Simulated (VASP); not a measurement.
Crystal: BeZn3Te4.

```xyz
8
Lattice="5.8940 -0.1188 0.0473 -0.1188 6.1293 0.0991 0.0473 0.0991 5.9425" Properties=species:S:1:pos:R:3 pbc="T T T"
Be    2.8733    3.1825    3.1364
Zn    0.1133    0.0714    2.7980
Zn    0.0904    2.9062    0.0781
Zn    2.8406   -0.0257    0.0231
Te    1.4664    1.4571    1.6995
Te    1.4161    4.7097    4.4395
Te    4.2495    1.5548    4.5165
Te    4.4176    4.4728    1.5756
```

```yaml
Program: VASP 6.6.1
Task: relaxation of cell and atoms
Functional: PBE
Potentials_or_basis: VASP PAW PBE potentials, release 64 (Be, Zn, Te)
Cutoff: 600 eV
k_mesh: 2 × 2 × 2
Occupations: gaussian, width 0.1 eV
Spin: no spin polarisation
```

At the start: pressure 4.2 GPa; volume 26.82 Å³/atom.

**Question.** How do energy, volume and symmetry change on relaxing?

**Answer.** Over 15 steps the energy falls by 155.3 meV/atom and the volume is 27.93 Å³/atom (+4.2 %); space group P1 (No. 1, to 0.1 Å) before, P-43m (No. 215, to 0.1 Å).

Step by step:
```
step  energy change (eV)  largest force (eV/Å)  pressure (GPa)  volume (Å³)
   1              0.0000                4.7826            4.20       214.52
   2             -0.8763                0.6808           -1.86       236.59
   3             -0.9644                0.7881           -0.74       228.85
   4             -1.1080                0.5308           -0.37       225.70
   5             -1.1865                0.2594            0.41       221.14
   6             -1.2057                0.1903           -0.03       223.21
   7             -1.2074                0.2156           -0.20       224.06
   8             -1.2166                0.1601           -0.02       223.30
   9             -1.2231                0.1772            0.30       221.92
  10             -1.2299                0.1382            0.08       222.96
  11             -1.2335                0.1103           -0.27       224.74
  12             -1.2393                0.0872           -0.11       223.98
  13             -1.2410                0.0856            0.01       223.36
  14             -1.2424                0.0285           -0.01       223.44
  15             -1.2425                0.0216           -0.02       223.45
```

Final structure:
```cif
data_structure
_symmetry_space_group_name_H-M 'P 1'
_symmetry_Int_Tables_number 1
_cell_length_a 6.0736
_cell_length_b 6.0636
_cell_length_c 6.0676
_cell_angle_alpha 90.032
_cell_angle_beta 90.146
_cell_angle_gamma 89.983
_cell_volume 223.45
loop_
_atom_site_label
_atom_site_type_symbol
_atom_site_fract_x
_atom_site_fract_y
_atom_site_fract_z
_atom_site_occupancy
Be1 Be 0.49962 0.49975 0.49992 1
Zn1 Zn 0.99792 0.00024 0.50016 1
Zn2 Zn 0.00223 0.50052 0.99974 1
Zn3 Zn 0.49998 0.00012 0.00064 1
Te1 Te 0.26171 0.26100 0.26240 1
Te2 Te 0.26243 0.73886 0.73686 1
Te3 Te 0.73779 0.26266 0.73891 1
Te4 Te 0.73833 0.73685 0.26137 1
```

Caveat: the k points lie up to 0.52 Å⁻¹ apart in the final cell.

Run time: the PBE cell relaxation behind this (8 atoms in its input) took 24 min of wall time on one MPI rank of virtual AMD Turin. Launch command: `mpirun -np 1 vasp_std > vasp.out`. The host was shared with other jobs, which can slow a run.
